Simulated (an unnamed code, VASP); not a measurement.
# Two plane-wave programs on Al2Te3H

Contents of INCAR:

```
PREC     = Accurate       # precision mode
ENCUT    = 600            # plane-wave cutoff, eV
EDIFF    = 1E-7           # SCF threshold, eV
ISMEAR   = 0              # smearing method
SIGMA    = 0.1            # smearing width, eV
LREAL    = False          # projectors in reciprocal space
LASPH    = True           # aspherical terms in the spheres
NELM     = 100            # most SCF steps
ALGO     = Normal         # electronic algorithm
ISIF     = 3              # what is computed and relaxed
LWAVE    = False          # write WAVECAR
LCHARG   = False          # write CHGCAR
GGA      = PE             # functional
IBRION   = 2              # ionic algorithm
NSW      = 100            # ionic steps
EDIFFG   = -0.01          # ionic threshold
```

KPOINTS

```
Automatic mesh
0
Gamma
  6 6 10
```

File POSCAR:

```
Al2Te3H
1.0
    6.9957688203      0.0000000000      0.0000000000
   -3.4978844101      6.0585135174      0.0000000000
    0.0000000000      0.0000000000      4.0831627490
Al Te H
2 3 1
Direct
    0.6666666667      0.3333333333      0.5000000000
    0.3333333333      0.6666666667      0.5000000000
    0.0000000000      0.5000000000      0.0000000000
    0.5000000000      0.5000000000      0.0000000000
    0.5000000000      0.0000000000      0.0000000000
    0.0000000000      0.0000000000      0.5000000000
```

Input for the unnamed code:

```yaml
crystal:
  lattice:
    - [6.9957688203, 0.0, 0.0]
    - [-3.4978844101, 6.0585135174, 0.0]
    - [0.0, 0.0, 4.083162749]
  atoms:
    - { symbol: Al, position: [0.6666666667, 0.3333333333, 0.5] }
    - { symbol: Al, position: [0.3333333333, 0.6666666667, 0.5] }
    - { symbol: Te, position: [0.0, 0.5, 0.0] }
    - { symbol: Te, position: [0.5, 0.5, 0.0] }
    - { symbol: Te, position: [0.5, 0.0, 0.0] }
    - { symbol: H, position: [0.0, 0.0, 0.5] }
basis:
  ecutwfc: 420
kpoints:
  mp_grid: { grid: [6, 6, 10] }
hamiltonian:
  xc: pbe
scf:
  occupations: { method: gaussian, width: 0.1 }
output:
  forces: true
  stress: true
  eigenvalues: true
  write_density: true
  write_potential: true
  elf: true
  volumetric_format: npy
relax:
  adjacent_minimum: "off"
  f_tol: 0.01
  max_steps: 80
  cell: { stress_tol: 0.05 }
```

Change from the starting cell: species swapped into the DyB2Rh3 type (P6/mmm, No. 191).

Alike in both runs: task relaxation of cell and atoms; functional PBE; k mesh 6 × 6 × 10; occupations gaussian, width 0.1 eV; no spin polarisation.

|  | VASP | unnamed code |
| --- | --- | --- |
| version | VASP 6.6.1 | unnamed code |
| potentials or method | VASP PAW PBE potentials, release 64 (Al, Te, H) | scalar-relativistic, plane waves, PAW |
| plane-wave cutoff (eV) | 600 | 420 |
| valence electrons in the cell | 25 | 55 |

|  | VASP | unnamed code | unnamed code less VASP |
| --- | --- | --- | --- |
| gap on the k mesh at the Fermi level, each at its own relaxed structure (eV) | none | none | - |
| relaxed volume (Å³/atom) | 29.82 | 29.78 | -0.032 |
| relaxed length of the cell vector where the two differ most in proportion (Å) | 7.447 | 7.443 | -0.0038 |

A gap of «none» marks a metal or a gap that the smearing closes. VASP's potentials hold 25 valence electrons a cell and the unnamed code's 55, so a difference there can come from the potentials and not from the codes.

Neither program's run includes spin-orbit coupling.

Run times:

- unnamed code: 133 s of wall time on 1 thread of an Arm Neoverse V2, started by `dft run input.yaml --threads 1 --pin off --max-ram 2048MiB --backend cpu --events-out ev --progress --plain --runs-dir out`.

Each run was timed once on a host shared with other jobs, which can slow it. The unnamed code's time covers its whole relaxation, of 9 steps. The unnamed code was a development build.
